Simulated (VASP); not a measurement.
# NbTeS in VASP: single point with PBE+D3(BJ)

Aim: the single point of NbTeS with PBE+D3(BJ).

Program: VASP 6.6.1. These are calculated values, not measurements. Logs are shortened: lines on timing, memory, paths and dates and some standing lists are left out, and cuts for length are marked.

### 1 The cell of the first run

The cell holds a slab with vacuum, 3 atoms: a = 3.681 Å, b = 3.681 Å, c = 32.000 Å, α = 90.00°, β = 90.00°, γ = 120.00°.

### 2 Single point, PBE+D3(BJ)

Contents of INCAR:

```
PREC = Accurate ; ENCUT = 400
EDIFF = 1E-6 ; ISMEAR = 0
SIGMA = 0.1 ; LREAL = False
LASPH = True ; NELM = 120
ALGO = Normal ; ISIF = 2
LWAVE = False ; LCHARG = False
LDIPOL = True ; IDIPOL = 3
DIPOL = 0.5 0.5 0.500 ; GGA = PE
IVDW = 12 ; NBANDS = 20
GGA_COMPAT = False ; NELMDL = -8
```

Contents of KPOINTS:

```
regular mesh
0
Gamma
  6 6 1
```

Contents of POSCAR:

```
NbTeS
1.0
    3.6808318400      0.0000000000      0.0000000000
   -1.8404159200      3.1876938805      0.0000000000
    0.0000000000      0.0000000000     32.0000000000
Nb S Te
1 1 1
Direct
    0.0000000000      0.0000000000      0.5000000000
    0.3333333333      0.6666666667      0.5539944554
    0.3333333333      0.6666666667      0.4460055446
```

Potentials or basis: VASP PAW PBE potentials, release 64 (Nb_sv, S, Te).

Started as:

```sh
$ cat potpaw_PBE.64/Nb_sv/POTCAR potpaw_PBE.64/S/POTCAR potpaw_PBE.64/Te/POTCAR > POTCAR
$ mpirun -np 1 vasp_std > vasp.out
```

OUTCAR:

```text
PREC = Accurate
   ENCUT = 400
   EDIFF = 1E-6
   ISMEAR = 0
   LREAL = False
   LASPH = True
   NELM = 120
   ISIF = 2
   GGA = PE
   IVDW = 12
   NELMDL = -8
 IVDW          = 12

 ion  position               nearest neighbor table
   1  0.000  0.000  0.500-   2 2.74   3 2.74   2 2.74   3 2.74   2 2.74   3 2.74
   2  0.333  0.667  0.554-   1 2.74   1 2.74   1 2.74
   3  0.333  0.667  0.446-   1 2.74   1 2.74   1 2.74

  LATTYP: Found a hexagonal cell.
 ALAT       =     3.6808318400
 C/A-ratio  =     8.6936870227

  Lattice vectors:

 A1 = (   3.6808318400,   0.0000000000,   0.0000000000)
 A2 = (  -1.8404159200,   3.1876938805,   0.0000000000)
 A3 = (   0.0000000000,   0.0000000000,  32.0000000000)

Analysis of symmetry for initial positions (statically):
=====================================================================
 Subroutine PRICEL returns:
 Original cell was already a primitive cell.

 Routine SETGRP: Setting up the symmetry group for a
 hexagonal supercell.

 Subroutine GETGRP returns: Found  6 space group operations
 (whereof  6 operations were pure point group operations)
 out of a pool of 24 trial point group operations.

The static configuration has the point symmetry C_3v.

Analysis of symmetry for dynamics (positions and initial velocities):
=====================================================================
 Subroutine PRICEL returns:
 Original cell was already a primitive cell.

 Routine SETGRP: Setting up the symmetry group for a
 hexagonal supercell.

 Subroutine GETGRP returns: Found  6 space group operations
 (whereof  6 operations were pure point group operations)
 out of a pool of 24 trial point group operations.

The dynamic configuration has the point symmetry C_3v.

 Subroutine INISYM returns: Found  6 space group operations
 (whereof  6 operations are pure point group operations),
 and found     1 'primitive' translations

----------------------------------------------------------------------------------------

                                     Primitive cell

  volume of cell :     375.4677

  direct lattice vectors                    reciprocal lattice vectors
     3.680831840  0.000000000  0.000000000     0.271677719  0.156853204  0.000000000
    -1.840415920  3.187693880  0.000000000     0.000000000  0.313706409  0.000000000
     0.000000000  0.000000000 32.000000000     0.000000000  0.000000000  0.031250000

  length of vectors
     3.680831840  3.680831840 32.000000000     0.313706409  0.313706409  0.031250000

  position of ions in fractional coordinates (direct lattice)
     0.000000000  0.000000000  0.500000000
     0.333333333  0.666666667  0.553994455
     0.333333333  0.666666667  0.446005545

  ion indices of the primitive-cell ions
   primitive index   ion index
                 1           1
                 2           2
                 3           3

----------------------------------------------------------------------------------------

 KPOINTS: regular mesh

Automatic generation of k-mesh.
 Grid dimensions read from file:
 generate k-points for:    6    6    1

 Generating k-lattice:

  Cartesian coordinates                     Fractional coordinates (reciprocal lattice)
     0.045279620  0.026142201  0.000000000     0.166666667  0.000000000  0.000000000
     0.000000000  0.052284401  0.000000000     0.000000000  0.166666667  0.000000000
     0.000000000  0.000000000  0.031250000     0.000000000  0.000000000  1.000000000

  Length of vectors
     0.052284401  0.052284401  0.031250000

  Shift w.r.t. Gamma in fractional coordinates (k-lattice)
     0.000000000  0.000000000  0.000000000

 Subroutine IBZKPT returns following result:
 ===========================================

 Found      7 irreducible k-points:

 Following reciprocal coordinates:
            Coordinates               Weight
  0.000000  0.000000  0.000000      1.000000
  0.166667 -0.000000  0.000000      6.000000
  0.333333 -0.000000  0.000000      6.000000
  0.500000  0.000000  0.000000      3.000000
  0.166667  0.166667  0.000000      6.000000
  0.333333  0.166667  0.000000     12.000000
  0.333333  0.333333  0.000000      2.000000
   k-points           NKPTS =      7   k-points in BZ     NKDIM =      7   number of bands    NBANDS=     20
   number of dos      NEDOS =    301   number of ions     NIONS =      3
   total plane-waves  NPLWV = 120960
   dimension x,y,z NGX =    24 NGY =   24 NGZ =  210
   dimension x,y,z NGXF=    48 NGYF=   48 NGZF=  420
   ions per type =               1   1   1
   NGX,Y,Z   is equivalent  to a cutoff of  10.84, 10.84, 10.91 a.u.
   NGXF,Y,Z  is equivalent  to a cutoff of  21.68, 21.68, 21.82 a.u.
 SYSTEM =  unknown system
   PREC   = accura    normal or accurate (medium, high low for compatibility)
   ISTART =      0    job   : 0-new  1-cont  2-samecut
   ICHARG =      2    charge: 1-file 2-atom 10-const
   ISPIN  =      1    spin polarized calculation?
   LNONCOLLINEAR =      F non collinear calculations
   LSORBIT =      F    spin-orbit coupling
   LASPH  =      T    aspherical Exc in radial PAW
   ENCUT  =  400.0 eV  29.40 Ry    5.42 a.u.   6.00  6.00 52.18*2*pi/ulx,y,z
   NELM   =    120;   NELMIN=  2; NELMDL= -8     # of ELM steps
   EDIFF  = 0.1E-05   stopping-criterion for ELM
   LREAL  =      F    real-space projection
   EDIFFG = 0.1E-04   stopping-criterion for IOM
   NSW    =      0    number of steps for IOM
   IBRION =     -1    ionic relax: 0-MD 1-quasi-New 2-CG
   NFREE  =      0    steps in history (QN), initial steepest desc. (CG)
   ISIF   =      2    stress and relaxation
   ISYM   =      2    0-nonsym 1-usesym 2-fastsym
   POTIM  = 0.5000    time-step for ionic-motion
   TEBEG  =    0.0;   TEEND  =   0.0 temperature during run
   PSTRESS=    0.0 pullay stress
   NELECT =      25.0000    total number of electrons
   NUPDOWN=      -1.0000    fix difference up-down
   EMIN   =  10.00;   EMAX   =-10.00  energy-range for DOS
   EFERMI =   0.00;   METHOD = LEGACY
   ISMEAR =     0;   SIGMA  =   0.10  broadening in eV -4-tet -1-fermi 0-gaus
   EFERMI_NEDOS =   21; number of points for ismear=-14 and -15
   IALGO  =     38    algorithm
   IMIX   =      4    mixing-type and parameters
     AMIX     =   0.40;   BMIX     =  1.00
     AMIX_MAG =   1.60;   BMIX_MAG =  1.00
  volume/ion in A,a.u.               =     125.16       844.59
  Fermi-wavevector in a.u.,A,eV,Ry     =   0.663535  1.253900  5.990359  0.440279
  Thomas-Fermi vector in A             =   1.736944
   LORBIT       =      0    0 simple, 1 ext, 2 COOP (PROOUT), +10 PAW based schemes
   GGA     = PE    functional components
   LHFCALC =     F    Hartree Fock is set to
   AEXX    =    0.0000 exact exchange contribution
   IVDW    =    12    specifies the selected vdW correction
   LEPSILON=     F    determine dielectric tensor
   LRPA    =     F    only Hartree local field effects (RPA)
 non-spin polarized calculation
 Gauss-broadening in eV      SIGMA  =   0.10
  energy-cutoff  :      400.00
  volume of cell :      375.47
 maximum number of plane-waves:      6888
   NGX = 13   NGY = 13   NGZ =105

 number of electron      25.0000005 magnetization

 dipolmoment           0.000000      0.000000      0.082357 electrons x Angstroem

 Free energy of the ion-electron system (eV)
  ---------------------------------------------------
  ext. energy  EPLUGINS =         0.00000000
  ---------------------------------------------------
  free energy    TOTEN  =       -18.89421082 eV

  energy without entropy =      -18.87272163  energy(sigma->0) =      -18.88346622

 E-fermi :  -3.3573     XC(G=0):  -2.3550

 val. band max:       -3.4418648940   @ k =   0.1667   0.1667   0.0000
 cond. band min:      -3.3222601232   @ k =   0.3333   0.1667   0.0000
 fundamental gap:      0.1196047708
 Fermi energy:        -3.3573401039

 k-point     1 :       0.0000    0.0000    0.0000
  band No.  band energies     occupation
      1     -58.6417      2.00000
      2     -34.6425      2.00000
      3     -34.6302      2.00000
      4     -34.6302      2.00000
      5     -15.5766      2.00000
      6     -14.6713      2.00000
[... 12 lines left out ...]
     19       1.5892      0.00000
     20       1.9697      0.00000

 k-point     2 :       0.1667   -0.0000    0.0000
  band No.  band energies     occupation
      1     -58.6395      2.00000
      2     -34.6626      2.00000
      3     -34.6375      2.00000
      4     -34.6352      2.00000
      5     -15.3391      2.00000
      6     -14.5207      2.00000
[... 12 lines left out ...]
     19       2.2528      0.00000
     20       2.5640      0.00000

 k-point     3 :       0.3333   -0.0000    0.0000
  band No.  band energies     occupation
      1     -58.6350      2.00000
      2     -34.7249      2.00000
      3     -34.6521      2.00000
      4     -34.6220      2.00000
      5     -14.8668      2.00000
      6     -14.0902      2.00000
[... 12 lines left out ...]
     19       2.8053      0.00000
     20       3.4251      0.00000

 k-point     4 :       0.5000    0.0000    0.0000
  band No.  band energies     occupation
      1     -58.6328      2.00000
      2     -34.7559      2.00000
      3     -34.6593      2.00000
      4     -34.6153      2.00000
      5     -14.6514      2.00000
      6     -13.7540      2.00000
[... 12 lines left out ...]
     19       3.1485      0.00000
     20       3.8151      0.00000

 k-point     5 :       0.1667    0.1667    0.0000
  band No.  band energies     occupation
      1     -58.6361      2.00000
      2     -34.7036      2.00000
      3     -34.6544      2.00000
      4     -34.6253      2.00000
      5     -14.9828      2.00000
      6     -14.2226      2.00000
[... 12 lines left out ...]
     19       3.0960      0.00000
     20       3.5590      0.00000

 k-point     6 :       0.3333    0.1667    0.0000
  band No.  band energies     occupation
      1     -58.6328      2.00000
      2     -34.7403      2.00000
      3     -34.6753      2.00000
      4     -34.6153      2.00000
      5     -14.6554      2.00000
      6     -13.7666      2.00000
[... 12 lines left out ...]
     19       3.5956      0.00000
     20       4.2223      0.00000

 k-point     7 :       0.3333    0.3333    0.0000
  band No.  band energies     occupation
      1     -58.6317      2.00000
      2     -34.7267      2.00000
      3     -34.7083      2.00000
      4     -34.6119      2.00000
      5     -14.5587      2.00000
      6     -13.5750      2.00000
[... 12 lines left out ...]
     19       2.6052      0.00000
     20       5.2438      0.00000

------------------------ aborting loop because EDIFF is reached ----------------------------------------

 vacuum level on the upper side and lower side of the slab       (xc-potential included)         0.616        -0.630

 Edisp (eV)   -0.92601

 E8    (eV) :    -0.4368

  FORCE on cell =-STRESS in cart. coord.  units (eV):
  Direction    XX          YY          ZZ          XY          YZ          ZX
  --------------------------------------------------------------------------------------
  -------------------------------------------------------------------------------------
  Total      -4.14915    -4.14915    -2.55899     0.00000     0.00000     0.00000
  in kB     -17.70506   -17.70506   -10.91958     0.00000     0.00000     0.00000
  external pressure =      -15.44 kB  Pullay stress =        0.00 kB

 VOLUME and BASIS-vectors are now :
 -----------------------------------------------------------------------------
  energy-cutoff  :      400.00
  volume of cell :      375.47
      direct lattice vectors                 reciprocal lattice vectors
     3.680831840  0.000000000  0.000000000     0.271677719  0.156853204  0.000000000
    -1.840415920  3.187693880  0.000000000     0.000000000  0.313706409  0.000000000
     0.000000000  0.000000000 32.000000000     0.000000000  0.000000000  0.031250000

 POSITION                                       TOTAL-FORCE (eV/Angst)
 -----------------------------------------------------------------------------------
      0.00000      0.00000     16.00000         0.000000      0.000000      3.860459
     -0.00000      2.12513     17.72782        -0.000000      0.000000     -2.647937
     -0.00000      2.12513     14.27218        -0.000000     -0.000000     -1.212522
 -----------------------------------------------------------------------------------
    total drift:                                0.000000     -0.000001      0.000094

  FREE ENERGIE OF THE ION-ELECTRON SYSTEM (eV)
  ---------------------------------------------------
  free  energy   TOTEN  =       -19.8202205487 eV

  energy  without entropy=      -19.7987313571  energy(sigma->0) =      -19.80947595

 vacuum level on the upper side and lower side of the slab         2.957         1.688
```

Run time: 80 s. Hardware: 1 thread of Intel Xeon 8481C, shared host; peak memory 0.35 GiB.

What came out:

```yaml
Free_energy: -19.8202 eV
Largest_force: 3.860 eV/Å
Band_gap_on_the_k_mesh: zero (an odd number of electrons rules out a gap without spin polarisation)
Dispersion_energy_per_atom: -0.309 eV
```

Forces on the atoms (eV/Å):
```
Nb   0.000  0.000  3.860
S    0.000  0.000 -2.648
Te   0.000  0.000 -1.213
```

Levels at points of the mesh, in eV from the Fermi level:
```csv
k point,band 8,band 9,band 10,band 11,band 12,band 13,band 14,band 15,band 16,band 17
"(0.00, 0.00, 0.00)",-1.70,-1.70,-1.05,-0.86,-0.86,0.58,2.00,2.00,3.42,3.42
"(0.50, 0.00, 0.00)",-3.27,-2.92,-2.12,-1.12,-0.79,-0.17,1.93,2.28,3.37,3.81
```

Caveat: spin-orbit coupling is left out, which moves the levels of the heavy elements; an odd number of electrons without spin polarisation forces a metal; a magnetic or distorted state may lie lower.

The gap in the log of VASP goes by the Fermi energy; the results here count the filled bands.